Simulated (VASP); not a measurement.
C: single point with PBE+D3(BJ)

The system is C.

```
C
1.0
     2.42350    0.00000    0.00000
    -1.21175    2.09881    0.00000
     0.00000    0.00000    3.51232
C
2
Cartesian
  0.0000 1.3599 0.0000
  1.2118 0.7389 0.0000
```

This cell differs from its parent crystal: atoms displaced along a vibrational mode, the cell strained.

```
Program                : VASP 6.6.1
Task                   : single point
Functional             : PBE
Dispersion             : D3(BJ)
Potentials or basis    : VASP PAW PBE potentials, release 64 (C)
Cutoff                 : 520 eV
k mesh                 : 21 × 21 × 12
Occupations            : gaussian, width 0.15 eV
Spin                   : no spin polarisation
Dipole correction      : no
Further INCAR settings : ALGO = Normal; EDIFF = 1e-07; NBANDS = 11
```

| Item | Value |
| --- | --- |
| Pressure | 18.6 GPa |
| Largest force | 4.305 eV/Å |
| Band gap on the k mesh | zero (bands 4 and 5 overlap by 0.21 eV) |
| Dispersion energy per atom | -0.147 eV |

Forces on the atoms (eV/Å):
```
C    0.000  4.305  0.000
C    0.000 -4.305  0.000
```

Stress tensor (GPa, compression positive):
```
38.42  0.00  0.00
 0.00 17.00  0.00
 0.00  0.00  0.27
```

Levels at points of the mesh, in eV from the Fermi level:
```tsv
k point	band 1	band 2	band 3	band 4	band 5	band 6	band 7	band 8
(0.00, 0.00, 0.00)	-20.01	-7.15	-4.19	-1.69	3.78	7.07	10.28	12.30
(0.00, 0.00, 0.50)	-19.81	-8.67	-4.17	-1.66	7.12	9.35	10.36	12.02
```

Wall time 70 s on 1 thread of Intel(R) Xeon(R) Platinum 8559C (Emerald Rapids), with other jobs on the host, peak memory 0.24 GiB.

Caveat: the cell differs from its parent crystal (atoms displaced along a vibrational mode, the cell strained); the stress differs along the axes, from 0 to 38 GPa; forces of over 1 eV/Å act on the atoms, so gaps and moduli don't describe the material at rest.
